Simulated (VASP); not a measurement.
# HgMo (Pm-3m) in VASP: single point with r2SCAN

Aim: the single point of HgMo with r2SCAN.

Everything below comes from runs of VASP 6.6.1. Logs are shortened: lines on timing, memory, paths and dates and some standing lists are left out, and cuts for length are marked.

### 1 The cell of the first run

It takes space group Pm-3m (No. 221, cubic). Conventional cell: a = 3.450 Å, b = 3.450 Å, c = 3.450 Å, α = 90.00°, β = 90.00°, γ = 90.00°. Mo (site symmetry m-3m) has 8 Hg at 2.99 Å and 6 Mo at 3.45 Å within 3.9 Å. Within 3.9 Å of Hg (site symmetry m-3m) lie 8 Mo at 2.99 Å and 6 Hg at 3.45 Å.

### 2 Single point, r2SCAN

Input file POSCAR:

```
HgMo
1.0
    3.4503610000      0.0000000000      0.0000000000
    0.0000000000      3.4503610000      0.0000000000
    0.0000000000      0.0000000000      3.4503610000
Mo Hg
1 1
Direct
    0.5000000000      0.5000000000      0.5000000000
    0.0000000000      0.0000000000      0.0000000000
```

Input file INCAR.step1:

```
SYSTEM = HgMo
ALGO = Normal
EDIFF = 1E-5
ENCUT = 550
GGA = PE
GGA_COMPAT = .FALSE.
ISMEAR = -1
LASPH = .TRUE.
LCHARG = .FALSE.
LREAL = .FALSE.
LWAVE = .TRUE.
NBANDS = 20
NELM = 120
PREC = Accurate
SIGMA = 0.1
```

Input file INCAR.step2:

```
SYSTEM = HgMo
ALGO = Normal
EDIFF = 1E-6
ENCUT = 550
GGA_COMPAT = .FALSE.
ISIF = 2
ISMEAR = -1
ISTART = 1
LASPH = .TRUE.
LCHARG = .TRUE.
LELF = .TRUE.
LMIXTAU = .TRUE.
LREAL = .FALSE.
LVHAR = .TRUE.
LWAVE = .FALSE.
METAGGA = R2SCAN
NBANDS = 20
NELM = 120
PREC = Accurate
SIGMA = 0.1
```

Input file KPOINTS:

```
k-points
0
G
  10 10 10
  0 0 0
```

Potentials or basis: VASP PAW PBE potentials, release 64 (Mo_sv, Hg).

Command:

```sh
$ cat potpaw_PBE.64/Mo_sv/POTCAR potpaw_PBE.64/Hg/POTCAR > POTCAR
$ cp INCAR.step1 INCAR
$ mpirun -np 1 vasp_std > vasp.out
$ cp INCAR.step2 INCAR
$ mpirun -np 1 vasp_std > vasp.out
```

OUTCAR:

```text
SYSTEM = HgMo
   EDIFF = 1E-6
   ENCUT = 550
   ISIF = 2
   ISMEAR = -1
   ISTART = 1
   LASPH = .TRUE.
   LREAL = .FALSE.
   METAGGA = R2SCAN
   NELM = 120
   PREC = Accurate

 ion  position               nearest neighbor table
   1  0.500  0.500  0.500-   2 2.99   2 2.99   2 2.99   2 2.99   2 2.99   2 2.99   2 2.99   2 2.99

   2  0.000  0.000  0.000-   1 2.99   1 2.99   1 2.99   1 2.99   1 2.99   1 2.99   1 2.99   1 2.99

  LATTYP: Found a simple cubic cell.
 ALAT       =     3.4503610000

  Lattice vectors:

 A1 = (   3.4503610000,   0.0000000000,   0.0000000000)
 A2 = (   0.0000000000,   3.4503610000,   0.0000000000)
 A3 = (   0.0000000000,   0.0000000000,   3.4503610000)

Analysis of symmetry for initial positions (statically):
=====================================================================
 Subroutine PRICEL returns:
 Original cell was already a primitive cell.

 Routine SETGRP: Setting up the symmetry group for a
 simple cubic supercell.

 Subroutine GETGRP returns: Found 48 space group operations
 (whereof 48 operations were pure point group operations)
 out of a pool of 48 trial point group operations.

The static configuration has the point symmetry O_h .

Analysis of symmetry for dynamics (positions and initial velocities):
=====================================================================
 Subroutine PRICEL returns:
 Original cell was already a primitive cell.

 Routine SETGRP: Setting up the symmetry group for a
 simple cubic supercell.

 Subroutine GETGRP returns: Found 48 space group operations
 (whereof 48 operations were pure point group operations)
 out of a pool of 48 trial point group operations.

The dynamic configuration has the point symmetry O_h .

 Subroutine INISYM returns: Found 48 space group operations
 (whereof 48 operations are pure point group operations),
 and found     1 'primitive' translations

----------------------------------------------------------------------------------------

                                     Primitive cell

  volume of cell :      41.0765

  direct lattice vectors                    reciprocal lattice vectors
     3.450361000  0.000000000  0.000000000     0.289824746  0.000000000  0.000000000
     0.000000000  3.450361000  0.000000000     0.000000000  0.289824746  0.000000000
     0.000000000  0.000000000  3.450361000     0.000000000  0.000000000  0.289824746

  length of vectors
     3.450361000  3.450361000  3.450361000     0.289824746  0.289824746  0.289824746

  position of ions in fractional coordinates (direct lattice)
     0.500000000  0.500000000  0.500000000
     0.000000000  0.000000000  0.000000000
[... 76 lines left out ...]
   NELM   =    120;   NELMIN=  2; NELMDL=  0     # of ELM steps
   EDIFF  = 0.1E-05   stopping-criterion for ELM
   LREAL  =      F    real-space projection
   EDIFFG = 0.1E-04   stopping-criterion for IOM
   NSW    =      0    number of steps for IOM
   IBRION =     -1    ionic relax: 0-MD 1-quasi-New 2-CG
   NFREE  =      0    steps in history (QN), initial steepest desc. (CG)
   ISIF   =      2    stress and relaxation
   ISYM   =      2    0-nonsym 1-usesym 2-fastsym
   POTIM  = 0.5000    time-step for ionic-motion
   TEBEG  =    0.0;   TEEND  =   0.0 temperature during run
   PSTRESS=    0.0 pullay stress
   NELECT =      26.0000    total number of electrons
   NUPDOWN=      -1.0000    fix difference up-down
   EMIN   =  10.00;   EMAX   =-10.00  energy-range for DOS
   EFERMI =   0.00;   METHOD = LEGACY
   ISMEAR =    -1;   SIGMA  =   0.10  broadening in eV -4-tet -1-fermi 0-gaus
   EFERMI_NEDOS =   21; number of points for ismear=-14 and -15
   IALGO  =     38    algorithm
   IMIX   =      4    mixing-type and parameters
     AMIX     =   0.40;   BMIX     =  1.00
     AMIX_MAG =   1.60;   BMIX_MAG =  1.00
  volume/ion in A,a.u.               =      20.54       138.60
  Fermi-wavevector in a.u.,A,eV,Ry     =   1.405620  2.656238 26.881968  1.975769
  Thomas-Fermi vector in A             =   2.528063
   LORBIT       =      0    0 simple, 1 ext, 2 COOP (PROOUT), +10 PAW based schemes
   METAGGA = R2SCAN    functional components
   LHFCALC =     F    Hartree Fock is set to
   AEXX    =    0.0000 exact exchange contribution
   IVDW    =     0    specifies the selected vdW correction
   LEPSILON=     F    determine dielectric tensor
   LRPA    =     F    only Hartree local field effects (RPA)
 non-spin polarized calculation
  energy-cutoff  :      550.00
  volume of cell :       41.08
 maximum number of plane-waves:      1228
 NGX is ok and might be reduce to    28

 number of electron      25.9999994 magnetization

 Free energy of the ion-electron system (eV)
  ---------------------------------------------------
  ext. energy  EPLUGINS =         0.00000000
  ---------------------------------------------------
  free energy    TOTEN  =       -73.28855205 eV

  energy without entropy =      -73.21451732  energy(sigma->0) =      -73.25153468

 E-fermi :   6.0902     XC(G=0): -12.7564

 val. band max:        6.0824702040   @ k =   0.3000   0.2000   0.1000
 cond. band min:       6.1162009311   @ k =   0.3000   0.2000   0.0000
 fundamental gap:      0.0337307272
 Fermi energy:         6.0901843841

 k-point     1 :       0.0000    0.0000    0.0000
  band No.  band energies     occupation
      1     -56.9605      2.00000
      2     -30.2310      2.00000
      3     -30.2310      2.00000
      4     -30.2310      2.00000
      5      -2.7735      2.00000
      6      -1.9983      2.00000
[... 541 lines left out ...]
     19      19.2174      0.00000
     20      19.3555      0.00000

 [... further k-points ...]

------------------------ aborting loop because EDIFF is reached ----------------------------------------

  FORCE on cell =-STRESS in cart. coord.  units (eV):
  Direction    XX          YY          ZZ          XY          YZ          ZX
  --------------------------------------------------------------------------------------
  -------------------------------------------------------------------------------------
  Total       -4.6269555     -4.6269555     -4.6269555      0.0000000      0.0000000      0.0000000
  in kB     -180.4730247   -180.4730247   -180.4730247      0.0000000      0.0000000      0.0000000
  external PRESSURE =    -180.4730247 kB  Pullay stress =       0.0000000 kB

 VOLUME and BASIS-vectors are now :
 -----------------------------------------------------------------------------
  energy-cutoff  :      550.00
  volume of cell :       41.08
      direct lattice vectors                 reciprocal lattice vectors
     3.450361000  0.000000000  0.000000000     0.289824746  0.000000000  0.000000000
     0.000000000  3.450361000  0.000000000     0.000000000  0.289824746  0.000000000
     0.000000000  0.000000000  3.450361000     0.000000000  0.000000000  0.289824746

 POSITION                                       TOTAL-FORCE (eV/Angst)
 -----------------------------------------------------------------------------------
      1.72518      1.72518      1.72518         0.000000      0.000000      0.000000
      0.00000      0.00000      0.00000         0.000000      0.000000      0.000000
 -----------------------------------------------------------------------------------
    total drift:                                0.000000      0.000000      0.000000

  FREE ENERGIE OF THE ION-ELECTRON SYSTEM (eV)
  ---------------------------------------------------
  free  energy   TOTEN  =       -73.2885520530 eV

  energy  without entropy=      -73.2145173161  energy(sigma->0) =      -73.25153468
```

OUTCAR.step1:

```text
SYSTEM = HgMo
   EDIFF = 1E-5
   ENCUT = 550
   GGA = PE
   ISMEAR = -1
   LASPH = .TRUE.
   LREAL = .FALSE.
[... 773 lines left out ...]
      1.72518      1.72518      1.72518         0.000000      0.000000      0.000000
      0.00000      0.00000      0.00000         0.000000      0.000000      0.000000
 -----------------------------------------------------------------------------------
    total drift:                                0.000000      0.000000      0.000000

  FREE ENERGIE OF THE ION-ELECTRON SYSTEM (eV)
  ---------------------------------------------------
  free  energy   TOTEN  =        -9.1306516117 eV

  energy  without entropy=       -9.0477262297  energy(sigma->0) =       -9.08918892
```

It used 180 s of CPU time on 1 thread of Intel Xeon 8481C (shared host).

Results:

* Free energy: -73.2886 eV
* Pressure: -18.0 GPa
* Band gap on the k mesh: zero (bands 13 and 14 overlap by 1.75 eV)

Levels at points of the mesh, in eV from the Fermi level:
| k point | band 9 | band 10 | band 11 | band 12 | band 13 | band 14 | band 15 | band 16 | band 17 | band 18 |
| --- | --- | --- | --- | --- | --- | --- | --- | --- | --- | --- |
| (0.00, 0.00, 0.00) | -7.12 | -7.12 | -1.23 | -1.23 | 1.18 | 1.18 | 1.18 | 5.79 | 5.79 | 5.79 |
| (0.50, 0.00, 0.00) | -6.99 | -4.79 | -4.33 | -1.73 | -0.57 | -0.57 | 0.87 | 2.13 | 10.99 | 12.12 |
| (0.50, 0.50, 0.00) | -6.55 | -4.33 | -0.76 | -0.56 | -0.56 | 0.80 | 0.80 | 1.62 | 4.09 | 5.88 |
| (0.50, 0.50, 0.50) | -6.53 | -2.78 | -2.78 | -2.78 | -0.23 | 1.69 | 1.69 | 6.23 | 6.23 | 6.23 |

Caveat: the cell stands under tension; the PAW data sets were made with another functional, which shifts forces and pressure a little; spin-orbit coupling is left out, which moves the levels of the heavy elements.

The gap in the log of VASP goes by the Fermi energy; the results here count the filled bands.